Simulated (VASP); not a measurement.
# MgSe (Imm2) in VASP: notebook

Runs on MgSe. Level: r2SCAN. Tasks: single point.

Everything below comes from runs of VASP 6.6.1. Logs are shortened: lines on timing, memory, paths and dates and some standing lists are left out, and cuts for length are marked.

### 1 The cell of the first run

The structure is orthorhombic, space group Imm2 (No. 44). Conventional cell: a = 4.171 Å, b = 4.248 Å, c = 6.008 Å, α = 90.00°, β = 90.00°, γ = 90.00°. Mg (site symmetry mm2) has 4 Se at 2.58 to 2.59 Å within 3.4 Å. Se (site symmetry mm2) has 4 Mg at 2.58 to 2.59 Å within 3.4 Å.

### 2 Single point, r2SCAN (strained cell)

Input file POSCAR:

```
MgSe
1.0
   -0.0273088060      2.9764589477      3.0037677537
    2.9764589477     -0.0273088060      3.0037677537
    2.9491501418      2.9491501418      0.0000000000
Mg Se
1 1
Direct
   -0.0016076031     -0.0016076031      0.0016076031
    0.2516076031      0.2516076031      0.2483923969
```

Input file INCAR.step1:

```
SYSTEM = MgSe
ALGO     = Normal         ! electronic algorithm
EDIFF    = 1E-5           ! SCF threshold, eV
ENCUT    = 660            ! plane-wave cutoff, eV
GGA      = PE             ! functional
GGA_COMPAT= .False.      
ISMEAR   = 0              ! smearing method
LASPH    = .True.         ! aspherical terms in the spheres
LCHARG   = .False.        ! write CHGCAR
LREAL    = .False.        ! projectors in reciprocal space
LWAVE    = .True.         ! write WAVECAR
NBANDS   = 11             ! bands
NELM     = 120            ! most SCF steps
PREC     = Accurate       ! precision mode
SIGMA    = 0.02           ! smearing width, eV
```

Input file INCAR.step2:

```
SYSTEM = MgSe
ALGO     = Normal         ! electronic algorithm
EDIFF    = 1E-6           ! SCF threshold, eV
ENCUT    = 660            ! plane-wave cutoff, eV
GGA_COMPAT= .False.      
ISIF     = 2              ! what is computed and relaxed
ISMEAR   = 0              ! smearing method
ISTART   = 1            
LASPH    = .True.         ! aspherical terms in the spheres
LCHARG   = .True.         ! write CHGCAR
LELF     = .True.         ! ELF
LMIXTAU  = .True.       
LREAL    = .False.        ! projectors in reciprocal space
LVHAR    = .True.       
LWAVE    = .False.        ! write WAVECAR
METAGGA  = R2SCAN         ! meta-GGA
NBANDS   = 11             ! bands
NELM     = 120            ! most SCF steps
PREC     = Accurate       ! precision mode
SIGMA    = 0.02           ! smearing width, eV
```

Input file KPOINTS:

```
k-points
0
Gamma
  6 6 6
  0 0 0
```

Potentials or basis: VASP PAW PBE potentials, release 64 (Mg, Se).

Launch:

```bash
cat potpaw_PBE.64/Mg/POTCAR potpaw_PBE.64/Se/POTCAR > POTCAR
cp INCAR.step1 INCAR
mpirun -np 1 vasp_std > vasp.out
cp INCAR.step2 INCAR
mpirun -np 1 vasp_std > vasp.out
```

OUTCAR:

```text
SYSTEM = MgSe
   EDIFF = 1E-6
   ENCUT = 660
   ISIF = 2
   ISMEAR = 0
   ISTART = 1
   LASPH = .True.
   LREAL = .False.
   METAGGA = R2SCAN
   NELM = 120
   PREC = Accurate

 ion  position               nearest neighbor table
   1  0.998  0.998  0.002-   2 2.58   2 2.58   2 2.59   2 2.59
   2  0.252  0.252  0.248-   1 2.58   1 2.58   1 2.59   1 2.59

  LATTYP: Found a body centered orthorhombic cell.
 ALAT       =     4.1707281280
 B/A-ratio  =     1.0185197800
 C/A-ratio  =     1.4404044865

  Lattice vectors:

 A1 = (   0.0273088060,  -2.9764589477,  -3.0037677537)
 A2 = (  -0.0273088059,   2.9764589478,  -3.0037677537)
 A3 = (   2.9764589477,  -0.0273088060,   3.0037677537)

Analysis of symmetry for initial positions (statically):
=====================================================================
 Subroutine PRICEL returns:
 Original cell was already a primitive cell.

 Routine SETGRP: Setting up the symmetry group for a
 body centered orthorhombic supercell.

 Subroutine GETGRP returns: Found  4 space group operations
 (whereof  4 operations were pure point group operations)
 out of a pool of  8 trial point group operations.

The static configuration has the point symmetry C_2v.

Analysis of symmetry for dynamics (positions and initial velocities):
=====================================================================
 Subroutine PRICEL returns:
 Original cell was already a primitive cell.

 Routine SETGRP: Setting up the symmetry group for a
 body centered orthorhombic supercell.

 Subroutine GETGRP returns: Found  4 space group operations
 (whereof  4 operations were pure point group operations)
 out of a pool of  8 trial point group operations.

The dynamic configuration has the point symmetry C_2v.

 Subroutine INISYM returns: Found  4 space group operations
 (whereof  4 operations are pure point group operations),
 and found     1 'primitive' translations

----------------------------------------------------------------------------------------

                                     Primitive cell

  volume of cell :      53.2181

  direct lattice vectors                    reciprocal lattice vectors
    -0.027308806  2.976458948  3.003767754    -0.166457610  0.166457610  0.166457610
     2.976458948 -0.027308806  3.003767754     0.166457610 -0.166457610  0.166457610
     2.949150142  2.949150142  0.000000000     0.169540368  0.169540368 -0.166457610

  length of vectors
     4.228791122  4.228791122  4.170728128     0.288313037  0.288313037  0.291883553

  position of ions in fractional coordinates (direct lattice)
     0.998392397  0.998392397  0.001607603
     0.251607603  0.251607603  0.248392397

  ion indices of the primitive-cell ions
   primitive index   ion index
                 1           1
                 2           2

----------------------------------------------------------------------------------------

 KPOINTS: k-points

Automatic generation of k-mesh.
 Grid dimensions read from file:
 generate k-points for:    6    6    6

 Generating k-lattice:

  Cartesian coordinates                     Fractional coordinates (reciprocal lattice)
    -0.027742935  0.027742935  0.027742935     0.166666667  0.000000000  0.000000000
     0.027742935 -0.027742935  0.027742935     0.000000000  0.166666667  0.000000000
     0.028256728  0.028256728 -0.027742935     0.000000000  0.000000000  0.166666667

  Length of vectors
     0.048052173  0.048052173  0.048647259

  Shift w.r.t. Gamma in fractional coordinates (k-lattice)
     0.000000000  0.000000000  0.000000000

 Subroutine IBZKPT returns following result:
 ===========================================

 Found     46 irreducible k-points:

 Following reciprocal coordinates:
            Coordinates               Weight
  0.000000  0.000000  0.000000      1.000000
  0.166667  0.000000  0.000000      4.000000
  0.333333  0.000000  0.000000      4.000000
  0.500000  0.000000  0.000000      2.000000
  0.166667  0.166667  0.000000      2.000000
  0.333333  0.166667  0.000000      4.000000
[... 16 lines left out ...]
 -0.166667  0.333333  0.166667      4.000000
  0.500000  0.500000  0.166667      4.000000
 [... further k-points ...]
   k-points           NKPTS =     46   k-points in BZ     NKDIM =     46   number of bands    NBANDS=     11
   number of dos      NEDOS =    301   number of ions     NIONS =      2
   total plane-waves  NPLWV =  46656
   dimension x,y,z NGX =    36 NGY =   36 NGZ =   36
   dimension x,y,z NGXF=    72 NGYF=   72 NGZF=   72
   ions per type =               1   1
   NGX,Y,Z   is equivalent  to a cutoff of  14.15, 14.15, 14.35 a.u.
   NGXF,Y,Z  is equivalent  to a cutoff of  28.31, 28.31, 28.70 a.u.
 SYSTEM =  MgSe
   PREC   = accura    normal or accurate (medium, high low for compatibility)
   ISTART =      1    job   : 0-new  1-cont  2-samecut
   ICHARG =      0    charge: 1-file 2-atom 10-const
   ISPIN  =      1    spin polarized calculation?
   LNONCOLLINEAR =      F non collinear calculations
   LSORBIT =      F    spin-orbit coupling
   LASPH  =      T    aspherical Exc in radial PAW
   ENCUT  =  660.0 eV  48.51 Ry    6.96 a.u.   8.86  8.86  8.74*2*pi/ulx,y,z
   NELM   =    120;   NELMIN=  2; NELMDL=  0     # of ELM steps
   EDIFF  = 0.1E-05   stopping-criterion for ELM
   LREAL  =      F    real-space projection
   EDIFFG = 0.1E-04   stopping-criterion for IOM
   NSW    =      0    number of steps for IOM
   IBRION =     -1    ionic relax: 0-MD 1-quasi-New 2-CG
   NFREE  =      0    steps in history (QN), initial steepest desc. (CG)
   ISIF   =      2    stress and relaxation
   ISYM   =      2    0-nonsym 1-usesym 2-fastsym
   POTIM  = 0.5000    time-step for ionic-motion
   TEBEG  =    0.0;   TEEND  =   0.0 temperature during run
   PSTRESS=    0.0 pullay stress
   NELECT =       8.0000    total number of electrons
   NUPDOWN=      -1.0000    fix difference up-down
   EMIN   =  10.00;   EMAX   =-10.00  energy-range for DOS
   EFERMI =   0.00;   METHOD = LEGACY
   ISMEAR =     0;   SIGMA  =   0.02  broadening in eV -4-tet -1-fermi 0-gaus
   EFERMI_NEDOS =   21; number of points for ismear=-14 and -15
   IALGO  =     38    algorithm
   IMIX   =      4    mixing-type and parameters
     AMIX     =   0.40;   BMIX     =  1.00
     AMIX_MAG =   1.60;   BMIX_MAG =  1.00
  volume/ion in A,a.u.               =      26.61       179.57
  Fermi-wavevector in a.u.,A,eV,Ry     =   0.870466  1.644942 10.309276  0.757710
  Thomas-Fermi vector in A             =   1.989435
   LORBIT       =      0    0 simple, 1 ext, 2 COOP (PROOUT), +10 PAW based schemes
   METAGGA = R2SCAN    functional components
   LHFCALC =     F    Hartree Fock is set to
   AEXX    =    0.0000 exact exchange contribution
   IVDW    =     0    specifies the selected vdW correction
   LEPSILON=     F    determine dielectric tensor
   LRPA    =     F    only Hartree local field effects (RPA)
 non-spin polarized calculation
 Gauss-broadening in eV      SIGMA  =   0.02
  energy-cutoff  :      660.00
  volume of cell :       53.22
 maximum number of plane-waves:      2069
   NGX = 17   NGY = 17   NGZ = 17

 number of electron       8.0000000 magnetization

 Free energy of the ion-electron system (eV)
  ---------------------------------------------------
  ext. energy  EPLUGINS =         0.00000000
  ---------------------------------------------------
  free energy    TOTEN  =       -21.39544143 eV

  energy without entropy =      -21.39544143  energy(sigma->0) =      -21.39544143

 E-fermi :   0.4702     XC(G=0):  -8.4896

 val. band max:        0.3560522341   @ k =   0.0000   0.0000   0.0000
 cond. band min:       3.5476287575   @ k =   0.0000   0.0000   0.0000
 fundamental gap:      3.1915765234
 Fermi energy:         0.4701838363

 k-point     1 :       0.0000    0.0000    0.0000
  band No.  band energies     occupation
      1     -11.6723      2.00000
      2       0.2444      2.00000
      3       0.2715      2.00000
      4       0.3561      2.00000
      5       3.5476      0.00000
      6       7.9104      0.00000
      7       8.0269      0.00000
      8       8.1423      0.00000
      9      11.1134      0.00000
     10      11.2743      0.00000
     11      12.8216      0.00000

 k-point     2 :       0.1667    0.0000    0.0000
  band No.  band energies     occupation
      1     -11.5476      2.00000
      2      -0.8612      2.00000
      3       0.1657      2.00000
      4       0.2602      2.00000
      5       4.6021      0.00000
      6       7.7741      0.00000
      7       8.2442      0.00000
      8       8.3950      0.00000
      9      10.4406      0.00000
     10      10.6082      0.00000
     11      12.4261      0.00000

 k-point     3 :       0.3333    0.0000    0.0000
  band No.  band energies     occupation
      1     -11.2742      2.00000
      2      -2.3052      2.00000
      3      -0.0100      2.00000
      4       0.0859      2.00000
      5       5.2315      0.00000
      6       8.0259      0.00000
      7       8.1889      0.00000
      8       8.5366      0.00000
      9      11.3456      0.00000
     10      11.5017      0.00000
     11      11.7893      0.00000
[... 267 lines left out ...]
 k-point    23 :      -0.1667    0.3333    0.1667
  band No.  band energies     occupation
      1     -11.0831      2.00000
      2      -2.2198      2.00000
      3      -1.1091      2.00000
      4      -0.4117      2.00000
      5       6.0207      0.00000
      6       7.2058      0.00000
      7       7.8323      0.00000
      8      10.1607      0.00000
      9      10.9096      0.00000
     10      13.2624      0.00000
     11      14.6640      0.00000

 k-point    24 :       0.5000    0.5000    0.1667
  band No.  band energies     occupation
      1     -10.9787      2.00000
      2      -2.4106      2.00000
      3      -1.0806      2.00000
      4      -0.6953      2.00000
      5       4.8374      0.00000
      6       6.7048      0.00000
      7       9.7291      0.00000
      8      10.6139      0.00000
      9      11.9701      0.00000
     10      13.9431      0.00000
     11      14.7720      0.00000

 [... further k-points ...]

------------------------ aborting loop because EDIFF is reached ----------------------------------------

  FORCE on cell =-STRESS in cart. coord.  units (eV):
  Direction    XX          YY          ZZ          XY          YZ          ZX
  --------------------------------------------------------------------------------------
  -------------------------------------------------------------------------------------
  Total       -0.2416064     -0.2416064     -0.3101056      0.1653012      0.0000000      0.0000000
  in kB       -7.2737691     -7.2737691     -9.3359938      4.9765341      0.0000000      0.0000000
  external PRESSURE =      -7.9611774 kB  Pullay stress =       0.0000000 kB

 VOLUME and BASIS-vectors are now :
 -----------------------------------------------------------------------------
  energy-cutoff  :      660.00
  volume of cell :       53.22
      direct lattice vectors                 reciprocal lattice vectors
    -0.027308806  2.976458948  3.003767754    -0.166457610  0.166457610  0.166457610
     2.976458948 -0.027308806  3.003767754     0.166457610 -0.166457610  0.166457610
     2.949150142  2.949150142  0.000000000     0.169540368  0.169540368 -0.166457610

 POSITION                                       TOTAL-FORCE (eV/Angst)
 -----------------------------------------------------------------------------------
      2.94915      2.94915      5.99788         0.000000      0.000000     -0.001161
      1.47458      1.47458      1.51154        -0.000000     -0.000000      0.001161
 -----------------------------------------------------------------------------------
    total drift:                                0.000000      0.000000     -0.001052

  FREE ENERGIE OF THE ION-ELECTRON SYSTEM (eV)
  ---------------------------------------------------
  free  energy   TOTEN  =       -21.3954414281 eV

  energy  without entropy=      -21.3954414281  energy(sigma->0) =      -21.39544143
```

It took 2.9 min on 1 thread of Intel Xeon 8259CL, shared host; peak memory 0.24 GiB.

What came out:

- Free energy: -21.3954 eV
- Pressure: -0.8 GPa
- Band gap on the k mesh: 3.19 eV

Caveat: the cell differs from its parent crystal (strained cell); the PAW data sets were made with another functional, which shifts forces and pressure a little.

### 3 Single point, r2SCAN

POSCAR is that of step 2.

Input file INCAR.step1:

```
SYSTEM = MgSe
PREC = Accurate ; ENCUT = 660
ISMEAR = 0 ; SIGMA = 0.01
LREAL = .False. ; LASPH = .True.
NELM = 120 ; NBANDS = 11
GGA = PE ; ALGO = Normal
EDIFF = 1E-5 ; LWAVE = .True.
LCHARG = .False. ; GGA_COMPAT = .False.
```

Input file INCAR.step2:

```
SYSTEM = MgSe
PREC = Accurate ; ENCUT = 660
EDIFF = 1E-6 ; ISMEAR = 0
SIGMA = 0.01 ; LREAL = .False.
LASPH = .True. ; NELM = 120
ALGO = Normal ; ISIF = 2
LWAVE = .False. ; LCHARG = .False.
METAGGA = R2SCAN ; LMIXTAU = .True.
NBANDS = 11 ; ISTART = 1
GGA_COMPAT = .False.
```

Input file KPOINTS:

```
regular mesh
0
Gamma
  6 6 6
  0 0 0
```

Potentials or basis: VASP PAW PBE potentials, release 64 (Mg, Se).

Launch:

```bash
cat potpaw_PBE.64/Mg/POTCAR potpaw_PBE.64/Se/POTCAR > POTCAR
cp INCAR.step1 INCAR
mpirun -np 1 vasp_std > vasp.out
cp INCAR.step2 INCAR
mpirun -np 1 vasp_std > vasp.out
```

OUTCAR:

```text
SYSTEM = MgSe
   PREC = Accurate
   ENCUT = 660
   EDIFF = 1E-6
   ISMEAR = 0
   LREAL = .False.
   LASPH = .True.
   NELM = 120
   ISIF = 2
   METAGGA = R2SCAN
   ISTART = 1

 ion  position               nearest neighbor table
   1  0.998  0.998  0.002-   2 2.58   2 2.58   2 2.59   2 2.59
   2  0.252  0.252  0.248-   1 2.58   1 2.58   1 2.59   1 2.59

  LATTYP: Found a body centered orthorhombic cell.
 ALAT       =     4.1707281280
 B/A-ratio  =     1.0185197800
 C/A-ratio  =     1.4404044865

  Lattice vectors:
[... 525 lines left out ...]

  FORCE on cell =-STRESS in cart. coord.  units (eV):
  Direction    XX          YY          ZZ          XY          YZ          ZX
  --------------------------------------------------------------------------------------
  -------------------------------------------------------------------------------------
  Total       -0.2416064     -0.2416064     -0.3101056      0.1653012      0.0000000      0.0000000
  in kB       -7.2737691     -7.2737691     -9.3359940      4.9765340      0.0000000      0.0000000
  external PRESSURE =      -7.9611774 kB  Pullay stress =       0.0000000 kB

 VOLUME and BASIS-vectors are now :
 -----------------------------------------------------------------------------
  energy-cutoff  :      660.00
  volume of cell :       53.22
      direct lattice vectors                 reciprocal lattice vectors
    -0.027308806  2.976458948  3.003767754    -0.166457610  0.166457610  0.166457610
     2.976458948 -0.027308806  3.003767754     0.166457610 -0.166457610  0.166457610
     2.949150142  2.949150142  0.000000000     0.169540368  0.169540368 -0.166457610

 POSITION                                       TOTAL-FORCE (eV/Angst)
 -----------------------------------------------------------------------------------
      2.94915      2.94915      5.99788         0.000000      0.000000     -0.001161
      1.47458      1.47458      1.51154        -0.000000     -0.000000      0.001161
 -----------------------------------------------------------------------------------
    total drift:                                0.000000      0.000000     -0.001052

  FREE ENERGIE OF THE ION-ELECTRON SYSTEM (eV)
  ---------------------------------------------------
  free  energy   TOTEN  =       -21.3954414281 eV

  energy  without entropy=      -21.3954414281  energy(sigma->0) =      -21.39544143
```

OUTCAR.step1:

```text
SYSTEM = MgSe
   PREC = Accurate
   ENCUT = 660
   ISMEAR = 0
   LREAL = .False.
   LASPH = .True.
[... 559 lines left out ...]
      2.94915      2.94915      5.99788         0.000000      0.000000     -0.005497
      1.47458      1.47458      1.51154        -0.000000     -0.000000      0.005497
 -----------------------------------------------------------------------------------
    total drift:                               -0.000000     -0.000000      0.000005

  FREE ENERGIE OF THE ION-ELECTRON SYSTEM (eV)
  ---------------------------------------------------
  free  energy   TOTEN  =        -7.5166739000 eV

  energy  without entropy=       -7.5166739000  energy(sigma->0) =       -7.51667390
```

Wall time 2.9 min (1 thread of Intel Xeon 8259CL, shared host); peak memory 0.24 GiB.

Results:

| Quantity | Value |
| --- | --- |
| Free energy | -21.3954 eV |
| Pressure | -0.8 GPa |
| Band gap on the k mesh | 3.19 eV |

Stress tensor (GPa, compression positive):
```
-0.73  0.50  0.00
 0.50 -0.73  0.00
 0.00  0.00 -0.93
```

Caveat: the PAW data sets were made with another functional, which shifts forces and pressure a little.
